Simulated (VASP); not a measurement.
# Sc (Fm-3m) in VASP: notebook

Runs on Sc. Level: PBE. Tasks: single point.

Everything below comes from runs of VASP 6.6.1. Logs are shortened: lines on timing, memory, paths and dates and some standing lists are left out, and cuts for length are marked.

## (1) The cell of the first run

The structure is cubic, space group Fm-3m (No. 225). The conventional cell has a = 3.435 Å, b = 3.435 Å, c = 3.435 Å, α = 90.00°, β = 90.00°, γ = 90.00°. Within 3.2 Å of Sc (site symmetry m-3m) lie 12 Sc at 2.43 Å.

This isn't the form of Sc at room conditions, which is hcp.

## (2) Single point, PBE (10.13 Å³/atom)

Contents of INCAR:

```
  PREC = Accurate
  ENCUT = 500
  EDIFF = 1E-6
  ISMEAR = -1
  SIGMA = 0.1
  LREAL = False
  LASPH = True
  NELM = 120
  ALGO = Normal
  ISIF = 2
  LWAVE = False
  LCHARG = False
  GGA = PE
  NBANDS = 12
  GGA_COMPAT = False
```

Contents of KPOINTS:

```
regular mesh
0
Gamma
  19 19 19
```

Contents of POSCAR:

```
Sc
1.0
    0.0000000000      1.7174523930      1.7174523930
    1.7174523930      0.0000000000      1.7174523930
    1.7174523930      1.7174523930      0.0000000000
Sc
1
Direct
    0.0000000000      0.0000000000      0.0000000000
```

Potentials or basis: VASP PAW PBE potentials, release 64 (Sc_sv).

Command:

```console
$ cat potpaw_PBE.64/Sc_sv/POTCAR > POTCAR
$ mpirun -np 1 vasp_std > vasp.out
```

OUTCAR:

```text
PREC = Accurate
   ENCUT = 500
   EDIFF = 1E-6
   ISMEAR = -1
   LREAL = False
   LASPH = True
   NELM = 120
   ISIF = 2
   GGA = PE

 ion  position               nearest neighbor table
   1  0.000  0.000  0.000-

  LATTYP: Found a face centered cubic cell.
 ALAT       =     3.4349047860

  Lattice vectors:

 A1 = (   0.0000000000,   1.7174523930,   1.7174523930)
 A2 = (   1.7174523930,   0.0000000000,   1.7174523930)
 A3 = (   1.7174523930,   1.7174523930,   0.0000000000)

Analysis of symmetry for initial positions (statically):
=====================================================================
 Subroutine PRICEL returns:
 Original cell was already a primitive cell.

 Routine SETGRP: Setting up the symmetry group for a
 face centered cubic supercell.

 Subroutine GETGRP returns: Found 48 space group operations
 (whereof 48 operations were pure point group operations)
 out of a pool of 48 trial point group operations.

The static configuration has the point symmetry O_h .

Analysis of symmetry for dynamics (positions and initial velocities):
=====================================================================
 Subroutine PRICEL returns:
 Original cell was already a primitive cell.

 Routine SETGRP: Setting up the symmetry group for a
 face centered cubic supercell.

 Subroutine GETGRP returns: Found 48 space group operations
 (whereof 48 operations were pure point group operations)
 out of a pool of 48 trial point group operations.

The dynamic configuration has the point symmetry O_h .

 Subroutine INISYM returns: Found 48 space group operations
 (whereof 48 operations are pure point group operations),
 and found     1 'primitive' translations

----------------------------------------------------------------------------------------

                                     Primitive cell

  volume of cell :      10.1317

  direct lattice vectors                    reciprocal lattice vectors
     0.000000000  1.717452393  1.717452393    -0.291128885  0.291128885  0.291128885
     1.717452393  0.000000000  1.717452393     0.291128885 -0.291128885  0.291128885
     1.717452393  1.717452393  0.000000000     0.291128885  0.291128885 -0.291128885

  length of vectors
     2.428844467  2.428844467  2.428844467     0.504250020  0.504250020  0.504250020

  position of ions in fractional coordinates (direct lattice)
     0.000000000  0.000000000  0.000000000

  ion indices of the primitive-cell ions
   primitive index   ion index
                 1           1

----------------------------------------------------------------------------------------

 KPOINTS: regular mesh

Automatic generation of k-mesh.
 Grid dimensions read from file:
 generate k-points for:   19   19   19

 Generating k-lattice:

  Cartesian coordinates                     Fractional coordinates (reciprocal lattice)
    -0.015322573  0.015322573  0.015322573     0.052631579  0.000000000  0.000000000
     0.015322573 -0.015322573  0.015322573     0.000000000  0.052631579  0.000000000
     0.015322573  0.015322573 -0.015322573     0.000000000  0.000000000  0.052631579

  Length of vectors
     0.026539475  0.026539475  0.026539475

  Shift w.r.t. Gamma in fractional coordinates (k-lattice)
     0.000000000  0.000000000  0.000000000

 Subroutine IBZKPT returns following result:
 ===========================================

 Found    220 irreducible k-points:

 Following reciprocal coordinates:
            Coordinates               Weight
  0.000000  0.000000  0.000000      1.000000
  0.052632  0.000000  0.000000      8.000000
  0.105263  0.000000  0.000000      8.000000
  0.157895  0.000000  0.000000      8.000000
  0.210526  0.000000  0.000000      8.000000
  0.263158  0.000000  0.000000      8.000000
[... 16 lines left out ...]
 -0.315789  0.052632  0.000000     24.000000
 -0.263158  0.052632  0.000000     24.000000
 [... further k-points ...]
   k-points           NKPTS =    220   k-points in BZ     NKDIM =    220   number of bands    NBANDS=     12
   number of dos      NEDOS =    301   number of ions     NIONS =      1
   total plane-waves  NPLWV =   5832
   dimension x,y,z NGX =    18 NGY =   18 NGZ =   18
   dimension x,y,z NGXF=    36 NGYF=   36 NGZF=   36
   ions per type =               1
   NGX,Y,Z   is equivalent  to a cutoff of  12.32, 12.32, 12.32 a.u.
   NGXF,Y,Z  is equivalent  to a cutoff of  24.64, 24.64, 24.64 a.u.
 SYSTEM =  unknown system
   PREC   = accura    normal or accurate (medium, high low for compatibility)
   ISTART =      0    job   : 0-new  1-cont  2-samecut
   ICHARG =      2    charge: 1-file 2-atom 10-const
   ISPIN  =      1    spin polarized calculation?
   LNONCOLLINEAR =      F non collinear calculations
   LSORBIT =      F    spin-orbit coupling
   LASPH  =      T    aspherical Exc in radial PAW
   ENCUT  =  500.0 eV  36.75 Ry    6.06 a.u.   4.43  4.43  4.43*2*pi/ulx,y,z
   NELM   =    120;   NELMIN=  2; NELMDL= -5     # of ELM steps
   EDIFF  = 0.1E-05   stopping-criterion for ELM
   LREAL  =      F    real-space projection
   EDIFFG = 0.1E-04   stopping-criterion for IOM
   NSW    =      0    number of steps for IOM
   IBRION =     -1    ionic relax: 0-MD 1-quasi-New 2-CG
   NFREE  =      0    steps in history (QN), initial steepest desc. (CG)
   ISIF   =      2    stress and relaxation
   ISYM   =      2    0-nonsym 1-usesym 2-fastsym
   POTIM  = 0.5000    time-step for ionic-motion
   TEBEG  =    0.0;   TEEND  =   0.0 temperature during run
   PSTRESS=    0.0 pullay stress
   NELECT =      11.0000    total number of electrons
   NUPDOWN=      -1.0000    fix difference up-down
   EMIN   =  10.00;   EMAX   =-10.00  energy-range for DOS
   EFERMI =   0.00;   METHOD = LEGACY
   ISMEAR =    -1;   SIGMA  =   0.10  broadening in eV -4-tet -1-fermi 0-gaus
   EFERMI_NEDOS =   21; number of points for ismear=-14 and -15
   IALGO  =     38    algorithm
   IMIX   =      4    mixing-type and parameters
     AMIX     =   0.40;   BMIX     =  1.00
     AMIX_MAG =   1.60;   BMIX_MAG =  1.00
  volume/ion in A,a.u.               =      10.13        68.37
  Fermi-wavevector in a.u.,A,eV,Ry     =   1.682588  3.179630 38.519468  2.831101
  Thomas-Fermi vector in A             =   2.765940
   LORBIT       =      0    0 simple, 1 ext, 2 COOP (PROOUT), +10 PAW based schemes
   GGA     = PE    functional components
   LHFCALC =     F    Hartree Fock is set to
   AEXX    =    0.0000 exact exchange contribution
   IVDW    =     0    specifies the selected vdW correction
   LEPSILON=     F    determine dielectric tensor
   LRPA    =     F    only Hartree local field effects (RPA)
 non-spin polarized calculation
  energy-cutoff  :      500.00
  volume of cell :       10.13
 maximum number of plane-waves:       271
 NGX is ok and might be reduce to    18

 number of electron      10.9999996 magnetization

 Free energy of the ion-electron system (eV)
  ---------------------------------------------------
  ext. energy  EPLUGINS =         0.00000000
  ---------------------------------------------------
  free energy    TOTEN  =        -2.03677743 eV

  energy without entropy =       -2.00818929  energy(sigma->0) =       -2.02248336

 E-fermi :  10.8511     XC(G=0): -14.1822

 val. band max:       10.8424706688   @ k =   0.2105   0.1579   0.0000
 cond. band min:      10.8629818005   @ k =  -0.3684   0.3158   0.0526
 fundamental gap:      0.0205111318
 Fermi energy:        10.8511235982

 k-point     1 :       0.0000    0.0000    0.0000
  band No.  band energies     occupation
      1     -38.3101      2.00000
      2     -13.7510      2.00000
      3     -13.7510      2.00000
      4     -13.7510      2.00000
      5       6.9875      2.00000
      6      13.0461      0.00000
      7      13.0461      0.00000
      8      13.0461      0.00000
      9      17.0115      0.00000
     10      17.0115      0.00000
     11      29.4509      0.00000
     12      37.3305      0.00000

 k-point     2 :       0.0526    0.0000    0.0000
  band No.  band energies     occupation
      1     -38.2728      2.00000
      2     -13.9049      2.00000
      3     -13.7670      2.00000
      4     -13.7670      2.00000
      5       7.1681      2.00000
      6      12.9169      0.00000
      7      13.1243      0.00000
      8      13.1243      0.00000
      9      16.9371      0.00000
     10      16.9371      0.00000
     11      29.7628      0.00000
     12      36.2480      0.00000

 k-point     3 :       0.1053    0.0000    0.0000
  band No.  band energies     occupation
      1     -38.1638      2.00000
      2     -14.3400      2.00000
      3     -13.8131      2.00000
      4     -13.8131      2.00000
      5       7.6608      2.00000
      6      12.6014      0.00000
      7      13.3299      0.00000
      8      13.3299      0.00000
      9      16.7605      0.00000
     10      16.7605      0.00000
     11      30.6021      0.00000
     12      34.4677      0.00000
[... 286 lines left out ...]
 k-point    23 :      -0.3158    0.0526    0.0000
  band No.  band energies     occupation
      1     -37.1626      2.00000
      2     -17.5274      2.00000
      3     -14.3414      2.00000
      4     -14.1279      2.00000
      5       8.6275      2.00000
      6      13.0302      0.00000
      7      13.2162      0.00000
      8      14.2590      0.00000
      9      17.6532      0.00000
     10      18.9648      0.00000
     11      28.9440      0.00000
     12      33.6318      0.00000

 k-point    24 :      -0.2632    0.0526    0.0000
  band No.  band energies     occupation
      1     -37.4092      2.00000
      2     -16.8180      2.00000
      3     -14.2615      2.00000
      4     -14.0341      2.00000
      5       8.9140      2.00000
      6      13.1255      0.00000
      7      13.3765      0.00000
      8      13.5184      0.00000
      9      16.8425      0.00000
     10      18.1847      0.00000
     11      29.6706      0.00000
     12      34.2126      0.00000

 [... further k-points ...]

------------------------ aborting loop because EDIFF is reached ----------------------------------------

  FORCE on cell =-STRESS in cart. coord.  units (eV):
  Direction    XX          YY          ZZ          XY          YZ          ZX
  --------------------------------------------------------------------------------------
  -------------------------------------------------------------------------------------
  Total       10.2622276     10.2622276     10.2622276      0.0000000     -0.0000000      0.0000000
  in kB     1622.8116123   1622.8116123   1622.8116123      0.0000000     -0.0000000      0.0000000
  external PRESSURE =    1622.8116123 kB  Pullay stress =       0.0000000 kB

 VOLUME and BASIS-vectors are now :
 -----------------------------------------------------------------------------
  energy-cutoff  :      500.00
  volume of cell :       10.13
      direct lattice vectors                 reciprocal lattice vectors
     0.000000000  1.717452393  1.717452393    -0.291128885  0.291128885  0.291128885
     1.717452393  0.000000000  1.717452393     0.291128885 -0.291128885  0.291128885
     1.717452393  1.717452393  0.000000000     0.291128885  0.291128885 -0.291128885

 POSITION                                       TOTAL-FORCE (eV/Angst)
 -----------------------------------------------------------------------------------
      0.00000      0.00000      0.00000        -0.000000      0.000000      0.000000
 -----------------------------------------------------------------------------------
    total drift:                                0.000000     -0.000000      0.000000

  FREE ENERGIE OF THE ION-ELECTRON SYSTEM (eV)
  ---------------------------------------------------
  free  energy   TOTEN  =        -2.0367774329 eV

  energy  without entropy=       -2.0081892926  energy(sigma->0) =       -2.02248336
```

Run time: 33 s. Hardware: 1 thread of Intel Xeon 8259CL, shared host; peak memory 0.11 GiB.

What came out:

```
Free energy            : -2.0368 eV
Pressure               : 162.3 GPa
Band gap on the k mesh : zero (an odd number of electrons rules out a gap without spin polarisation)
```

Caveat: the cell stands under pressure.

## (3) Single point, PBE

This run uses another cell than the first one, of 24.77 Å³/atom.

Contents of INCAR:

```
SYSTEM = Sc
PREC = Accurate
ENCUT = 500
EDIFF = 1E-6
ISMEAR = -1
SIGMA = 0.1
LREAL = .False.
LASPH = .True.
NELM = 120
ALGO = Normal
ISIF = 2
LWAVE = .False.
LCHARG = .True.
GGA = PE
LELF = .True.
LVHAR = .True.
NBANDS = 12
GGA_COMPAT = .False.
```

Contents of KPOINTS:

```
Automatic mesh
0
Gamma
  15 15 15
  0 0 0
```

Contents of POSCAR:

```
Sc
1.0
    0.0000000000      2.3137171806      2.3137171806
    2.3137171806      0.0000000000      2.3137171806
    2.3137171806      2.3137171806      0.0000000000
Sc
1
Direct
    0.0000000000      0.0000000000      0.0000000000
```

Potentials or basis: VASP PAW PBE potentials, release 64 (Sc_sv).

Command:

```console
$ cat potpaw_PBE.64/Sc_sv/POTCAR > POTCAR
$ mpirun -np 1 vasp_std > vasp.out
```

Wall time 56 s (1 thread of Intel Xeon 8259CL, shared host); peak memory 0.13 GiB.

Results (log left out):

```
Free energy            : -6.2334 eV
Pressure               : 0.0 GPa
Band gap on the k mesh : zero (an odd number of electrons rules out a gap without spin polarisation)
```

Levels at points of the mesh, in eV from the Fermi level:
```
           k point  band 3  band 4  band 5  band 6  band 7  band 8
(0.00, 0.00, 0.00)  -27.87  -27.87   -5.18    1.57    1.57    1.57
```

The gap in the log of VASP goes by the Fermi energy; the results here count the filled bands.